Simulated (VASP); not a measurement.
Input of a VASP 6.6.1 run:

Contents of INCAR:

```
  ALGO = Normal
  EDIFF = 1E-6
  ENCUT = 520
  GGA = RE
  ISIF = 2
  ISMEAR = -1
  LASPH = True
  LCHARG = False
  LREAL = False
  LWAVE = False
  NBANDS = 22
  NELM = 80
  PREC = Accurate
  SIGMA = 0.05
```

The input KPOINTS:

```
k-points
0
Gamma
  7 7 4
```

File POSCAR:

```
Br
1.0
    5.2854673608     -2.3583810175      0.0000000000
    5.2854673608      2.3583810175      0.0000000000
    0.0000000000      0.0000000000      8.9701870251
Br
4
Direct
    0.8766682431      0.1233317569      0.1143950239
    0.6233317569      0.3766682431      0.6143950239
    0.1233317569      0.8766682431      0.8856049761
    0.3766682431      0.6233317569      0.3856049761
```

Potentials or basis: VASP PAW PBE potentials, release 64 (Br).

Launch:

```bash
$ cat potpaw_PBE.64/Br/POTCAR > POTCAR
$ mpirun -np 1 vasp_std > vasp.out
```

(1) What does it give for the band gap on the k mesh?

(2) Predict the pressure.

(3) Predict the largest force.

## Answers

(1) 1.61 eV.

(2) 0.0 GPa.

(3) 0.004 eV/Å.

Caveat: this functional lacks dispersion, which holds the molecules together, so the pressure and a relaxed volume are unreliable; the PAW data sets were made with another functional, which shifts forces and pressure a little.

Cost: the revPBE single point behind this (4 atoms in its input) took 2.6 min on one MPI rank of Intel Xeon 6975P-C (Granite Rapids). The host was shared with other jobs.
